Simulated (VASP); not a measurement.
# TlBr (Pm-3m) in VASP: single point with PBEsol+D3(BJ)

Aim: the single point of TlBr with PBEsol+D3(BJ).

Everything below comes from runs of VASP 6.6.1. Logs are shortened: lines on timing, memory, paths and dates and some standing lists are left out, and cuts for length are marked.

## (1) The cell of the first run

It takes space group Pm-3m (No. 221, cubic). The conventional cell has a = 3.980 Å, b = 3.980 Å, c = 3.980 Å, α = 90.00°, β = 90.00°, γ = 90.00°. Tl (site symmetry m-3m) has 8 Br at 3.45 Å and 6 Tl at 3.98 Å within 4.5 Å. Within 4.5 Å of Br (site symmetry m-3m) lie 8 Tl at 3.45 Å and 6 Br at 3.98 Å.

## (2) Single point, PBEsol+D3(BJ)

INCAR

```
  ALGO = Normal
  EDIFF = 1E-6
  ENCUT = 500
  GGA = PS
  GGA_COMPAT = F
  ISIF = 2
  ISMEAR = -1
  IVDW = 12
  LASPH = T
  LCHARG = F
  LREAL = F
  LWAVE = F
  NBANDS = 17
  NELM = 120
  PREC = Accurate
  SIGMA = 0.02
```

KPOINTS

```
k-points
0
Gamma
  4 4 4
```

POSCAR

```
TlBr
1.0
    3.9800000000      0.0000000000      0.0000000000
    0.0000000000      3.9800000000      0.0000000000
    0.0000000000      0.0000000000      3.9800000000
Tl Br
1 1
Direct
    0.0000000000      0.0000000000      0.0000000000
    0.5000000000      0.5000000000      0.5000000000
```

Potentials or basis: VASP PAW PBE potentials, release 64 (Tl_d, Br).

Launch:

```console
$ cat potpaw_PBE.64/Tl_d/POTCAR potpaw_PBE.64/Br/POTCAR > POTCAR
$ mpirun -np 1 vasp_std > vasp.out
```

OUTCAR:

```text
EDIFF = 1E-6
   ENCUT = 500
   GGA = PS
   ISIF = 2
   ISMEAR = -1
   IVDW = 12
   LASPH = T
   LREAL = F
   NELM = 120
   PREC = Accurate
 IVDW          = 12

 ion  position               nearest neighbor table
   1  0.000  0.000  0.000-   2 3.45   2 3.45   2 3.45   2 3.45   2 3.45   2 3.45   2 3.45   2 3.45

   2  0.500  0.500  0.500-   1 3.45   1 3.45   1 3.45   1 3.45   1 3.45   1 3.45   1 3.45   1 3.45

  LATTYP: Found a simple cubic cell.
 ALAT       =     3.9800000000

  Lattice vectors:

 A1 = (   3.9800000000,   0.0000000000,   0.0000000000)
 A2 = (   0.0000000000,   3.9800000000,   0.0000000000)
 A3 = (   0.0000000000,   0.0000000000,   3.9800000000)

Analysis of symmetry for initial positions (statically):
=====================================================================
 Subroutine PRICEL returns:
 Original cell was already a primitive cell.

 Routine SETGRP: Setting up the symmetry group for a
 simple cubic supercell.

 Subroutine GETGRP returns: Found 48 space group operations
 (whereof 48 operations were pure point group operations)
 out of a pool of 48 trial point group operations.

The static configuration has the point symmetry O_h .

Analysis of symmetry for dynamics (positions and initial velocities):
=====================================================================
 Subroutine PRICEL returns:
 Original cell was already a primitive cell.

 Routine SETGRP: Setting up the symmetry group for a
 simple cubic supercell.

 Subroutine GETGRP returns: Found 48 space group operations
 (whereof 48 operations were pure point group operations)
 out of a pool of 48 trial point group operations.

The dynamic configuration has the point symmetry O_h .

 Subroutine INISYM returns: Found 48 space group operations
 (whereof 48 operations are pure point group operations),
 and found     1 'primitive' translations

----------------------------------------------------------------------------------------

                                     Primitive cell

  volume of cell :      63.0448

  direct lattice vectors                    reciprocal lattice vectors
     3.980000000  0.000000000  0.000000000     0.251256281  0.000000000  0.000000000
     0.000000000  3.980000000  0.000000000     0.000000000  0.251256281  0.000000000
     0.000000000  0.000000000  3.980000000     0.000000000  0.000000000  0.251256281

  length of vectors
     3.980000000  3.980000000  3.980000000     0.251256281  0.251256281  0.251256281

  position of ions in fractional coordinates (direct lattice)
     0.000000000  0.000000000  0.000000000
     0.500000000  0.500000000  0.500000000

  ion indices of the primitive-cell ions
   primitive index   ion index
                 1           1
                 2           2

----------------------------------------------------------------------------------------

 KPOINTS: k-points

Automatic generation of k-mesh.
 Grid dimensions read from file:
 generate k-points for:    4    4    4

 Generating k-lattice:

  Cartesian coordinates                     Fractional coordinates (reciprocal lattice)
     0.062814070  0.000000000  0.000000000     0.250000000  0.000000000  0.000000000
     0.000000000  0.062814070  0.000000000     0.000000000  0.250000000  0.000000000
     0.000000000  0.000000000  0.062814070     0.000000000  0.000000000  0.250000000

  Length of vectors
     0.062814070  0.062814070  0.062814070

  Shift w.r.t. Gamma in fractional coordinates (k-lattice)
     0.000000000  0.000000000  0.000000000

 Subroutine IBZKPT returns following result:
 ===========================================

 Found     10 irreducible k-points:

 Following reciprocal coordinates:
            Coordinates               Weight
  0.000000  0.000000  0.000000      1.000000
  0.250000  0.000000  0.000000      6.000000
  0.500000  0.000000  0.000000      3.000000
  0.250000  0.250000  0.000000     12.000000
  0.500000  0.250000  0.000000     12.000000
  0.500000  0.500000  0.000000      3.000000
  0.250000  0.250000  0.250000      8.000000
  0.500000  0.250000  0.250000     12.000000
  0.500000  0.500000  0.250000      6.000000
  0.500000  0.500000  0.500000      1.000000
   k-points           NKPTS =     10   k-points in BZ     NKDIM =     10   number of bands    NBANDS=     17
   number of dos      NEDOS =    301   number of ions     NIONS =      2
   total plane-waves  NPLWV =  27000
   dimension x,y,z NGX =    30 NGY =   30 NGZ =   30
   dimension x,y,z NGXF=    60 NGYF=   60 NGZF=   60
   ions per type =               1   1
   NGX,Y,Z   is equivalent  to a cutoff of  12.53, 12.53, 12.53 a.u.
   NGXF,Y,Z  is equivalent  to a cutoff of  25.06, 25.06, 25.06 a.u.
 SYSTEM =  unknown system
   PREC   = accura    normal or accurate (medium, high low for compatibility)
   ISTART =      0    job   : 0-new  1-cont  2-samecut
   ICHARG =      2    charge: 1-file 2-atom 10-const
   ISPIN  =      1    spin polarized calculation?
   LNONCOLLINEAR =      F non collinear calculations
   LSORBIT =      F    spin-orbit coupling
   LASPH  =      T    aspherical Exc in radial PAW
   ENCUT  =  500.0 eV  36.75 Ry    6.06 a.u.   7.26  7.26  7.26*2*pi/ulx,y,z
   NELM   =    120;   NELMIN=  2; NELMDL= -5     # of ELM steps
   EDIFF  = 0.1E-05   stopping-criterion for ELM
   LREAL  =      F    real-space projection
   EDIFFG = 0.1E-04   stopping-criterion for IOM
   NSW    =      0    number of steps for IOM
   IBRION =     -1    ionic relax: 0-MD 1-quasi-New 2-CG
   NFREE  =      0    steps in history (QN), initial steepest desc. (CG)
   ISIF   =      2    stress and relaxation
   ISYM   =      2    0-nonsym 1-usesym 2-fastsym
   POTIM  = 0.5000    time-step for ionic-motion
   TEBEG  =    0.0;   TEEND  =   0.0 temperature during run
   PSTRESS=    0.0 pullay stress
   NELECT =      20.0000    total number of electrons
   NUPDOWN=      -1.0000    fix difference up-down
   EMIN   =  10.00;   EMAX   =-10.00  energy-range for DOS
   EFERMI =   0.00;   METHOD = LEGACY
   ISMEAR =    -1;   SIGMA  =   0.02  broadening in eV -4-tet -1-fermi 0-gaus
   EFERMI_NEDOS =   21; number of points for ismear=-14 and -15
   IALGO  =     38    algorithm
   IMIX   =      4    mixing-type and parameters
     AMIX     =   0.40;   BMIX     =  1.00
     AMIX_MAG =   1.60;   BMIX_MAG =  1.00
  volume/ion in A,a.u.               =      31.52       212.72
  Fermi-wavevector in a.u.,A,eV,Ry     =   1.116525  2.109926 16.961403  1.246628
  Thomas-Fermi vector in A             =   2.253140
   LORBIT       =      0    0 simple, 1 ext, 2 COOP (PROOUT), +10 PAW based schemes
   GGA     = PS    functional components
   LHFCALC =     F    Hartree Fock is set to
   AEXX    =    0.0000 exact exchange contribution
   IVDW    =    12    specifies the selected vdW correction
   LEPSILON=     F    determine dielectric tensor
   LRPA    =     F    only Hartree local field effects (RPA)
 non-spin polarized calculation
  energy-cutoff  :      500.00
  volume of cell :       63.04
 maximum number of plane-waves:      1628
 NGX is ok and might be reduce to    30
   NGX = 15   NGY = 15   NGZ = 15

 number of electron      20.0000005 magnetization

 Free energy of the ion-electron system (eV)
  ---------------------------------------------------
  ext. energy  EPLUGINS =         0.00000000
  ---------------------------------------------------
  free energy    TOTEN  =        -6.00649365 eV

  energy without entropy =       -6.00649365  energy(sigma->0) =       -6.00649365

 E-fermi :   2.6803     XC(G=0):  -9.1800

 val. band max:        2.2557349537   @ k =   0.5000   0.0000   0.0000
 cond. band min:       3.9814662722   @ k =   0.5000   0.0000   0.0000
 fundamental gap:      1.7257313185
 Fermi energy:         2.6803272637

 k-point     1 :       0.0000    0.0000    0.0000
  band No.  band energies     occupation
      1     -11.4891      2.00000
      2      -7.8144      2.00000
      3      -7.8144      2.00000
      4      -7.6351      2.00000
      5      -7.6351      2.00000
      6      -7.6351      2.00000
[... 9 lines left out ...]
     16      13.2577      0.00000
     17      15.6575      0.00000

 k-point     2 :       0.2500    0.0000    0.0000
  band No.  band energies     occupation
      1     -11.3725      2.00000
      2      -7.8091      2.00000
      3      -7.7481      2.00000
      4      -7.6663      2.00000
      5      -7.6663      2.00000
      6      -7.6323      2.00000
[... 9 lines left out ...]
     16      14.1704      0.00000
     17      15.3869      0.00000

 k-point     3 :       0.5000    0.0000    0.0000
  band No.  band energies     occupation
      1     -11.2477      2.00000
      2      -7.8037      2.00000
      3      -7.6970      2.00000
      4      -7.6970      2.00000
      5      -7.6856      2.00000
      6      -7.6296      2.00000
[... 9 lines left out ...]
     16      15.2974      0.00000
     17      15.7514      0.00000

 k-point     4 :       0.2500    0.2500    0.0000
  band No.  band energies     occupation
      1     -11.2834      2.00000
      2      -7.7757      2.00000
      3      -7.7044      2.00000
      4      -7.6712      2.00000
      5      -7.6637      2.00000
      6      -7.6573      2.00000
[... 9 lines left out ...]
     16      13.0368      0.00000
     17      13.5387      0.00000

 k-point     5 :       0.5000    0.2500    0.0000
  band No.  band energies     occupation
      1     -11.1903      2.00000
      2      -7.7628      2.00000
      3      -7.6883      2.00000
      4      -7.6718      2.00000
      5      -7.6547      2.00000
      6      -7.6417      2.00000
[... 9 lines left out ...]
     16      13.6189      0.00000
     17      14.2202      0.00000

 k-point     6 :       0.5000    0.5000    0.0000
  band No.  band energies     occupation
      1     -11.1319      2.00000
      2      -7.7403      2.00000
      3      -7.6796      2.00000
      4      -7.6796      2.00000
      5      -7.6406      2.00000
      6      -7.5810      2.00000
[... 9 lines left out ...]
     16      12.6692      0.00000
     17      12.6692      0.00000

 k-point     7 :       0.2500    0.2500    0.2500
  band No.  band energies     occupation
      1     -11.2017      2.00000
      2      -7.7052      2.00000
      3      -7.7052      2.00000
      4      -7.6911      2.00000
      5      -7.6911      2.00000
      6      -7.6475      2.00000
[... 9 lines left out ...]
     16      13.2735      0.00000
     17      15.7401      0.00000

 k-point     8 :       0.5000    0.2500    0.2500
  band No.  band energies     occupation
      1     -11.1166      2.00000
      2      -7.7346      2.00000
      3      -7.6952      2.00000
      4      -7.6923      2.00000
      5      -7.6604      2.00000
      6      -7.6251      2.00000
[... 9 lines left out ...]
     16      13.1544      0.00000
     17      16.5242      0.00000

 k-point     9 :       0.5000    0.5000    0.2500
  band No.  band energies     occupation
      1     -11.0400      2.00000
      2      -7.7276      2.00000
      3      -7.7276      2.00000
      4      -7.7037      2.00000
      5      -7.6590      2.00000
      6      -7.5794      2.00000
[... 9 lines left out ...]
     16      13.9479      0.00000
     17      16.8191      0.00000

 k-point    10 :       0.5000    0.5000    0.5000
  band No.  band energies     occupation
      1     -10.9419      2.00000
      2      -7.7739      2.00000
      3      -7.7739      2.00000
      4      -7.7739      2.00000
      5      -7.5779      2.00000
      6      -7.5779      2.00000
[... 9 lines left out ...]
     16      14.9183      0.00000
     17      18.3760      0.00000

------------------------ aborting loop because EDIFF is reached ----------------------------------------

 Edisp (eV)   -0.52840

 E8    (eV) :    -0.3645

  FORCE on cell =-STRESS in cart. coord.  units (eV):
  Direction    XX          YY          ZZ          XY          YZ          ZX
  --------------------------------------------------------------------------------------
  -------------------------------------------------------------------------------------
  Total      -0.92147    -0.92147    -0.92147     0.00000     0.00000     0.00000
  in kB     -23.41765   -23.41765   -23.41765     0.00000     0.00000     0.00000
  external pressure =      -23.42 kB  Pullay stress =        0.00 kB

 VOLUME and BASIS-vectors are now :
 -----------------------------------------------------------------------------
  energy-cutoff  :      500.00
  volume of cell :       63.04
      direct lattice vectors                 reciprocal lattice vectors
     3.980000000  0.000000000  0.000000000     0.251256281  0.000000000  0.000000000
     0.000000000  3.980000000  0.000000000     0.000000000  0.251256281  0.000000000
     0.000000000  0.000000000  3.980000000     0.000000000  0.000000000  0.251256281

 POSITION                                       TOTAL-FORCE (eV/Angst)
 -----------------------------------------------------------------------------------
      0.00000      0.00000      0.00000         0.000000      0.000000      0.000000
      1.99000      1.99000      1.99000         0.000000      0.000000      0.000000
 -----------------------------------------------------------------------------------
    total drift:                                0.000000     -0.000000     -0.000000

  FREE ENERGIE OF THE ION-ELECTRON SYSTEM (eV)
  ---------------------------------------------------
  free  energy   TOTEN  =        -6.5348979080 eV

  energy  without entropy=       -6.5348979079  energy(sigma->0) =       -6.53489791
```

Run time: 12 s. Hardware: 1 thread of Intel Xeon Platinum 8488C (Sapphire Rapids), shared host; peak memory 0.17 GiB.

Results:

| Item | Value |
| --- | --- |
| Free energy | -6.5349 eV |
| Pressure | -2.3 GPa |
| Band gap on the k mesh | 1.73 eV, direct |
| Dispersion energy per atom | -0.264 eV |

Levels at points of the mesh, in eV from the valence-band top:
| k point | band 7 | band 8 | band 9 | band 10 | band 11 | band 12 | band 13 | band 14 |
| --- | --- | --- | --- | --- | --- | --- | --- | --- |
| (0.00, 0.00, 0.00) | -4.72 | -1.31 | -1.31 | -1.31 | 6.87 | 6.87 | 7.17 | 7.17 |
| (0.50, 0.00, 0.00) | -5.60 | -0.80 | -0.80 | 0.00 | 1.73 | 5.69 | 5.69 | 7.87 |
| (0.50, 0.50, 0.00) | -3.80 | -2.98 | -2.98 | -0.71 | 4.80 | 4.80 | 7.33 | 7.54 |
| (0.50, 0.50, 0.50) | -2.79 | -1.94 | -1.94 | -1.94 | 2.03 | 2.03 | 2.03 | 12.66 |

Caveat: three body term missing; the PAW data sets were made with another functional, which shifts forces and pressure a little; spin-orbit coupling is left out, which moves the levels of the heavy elements.
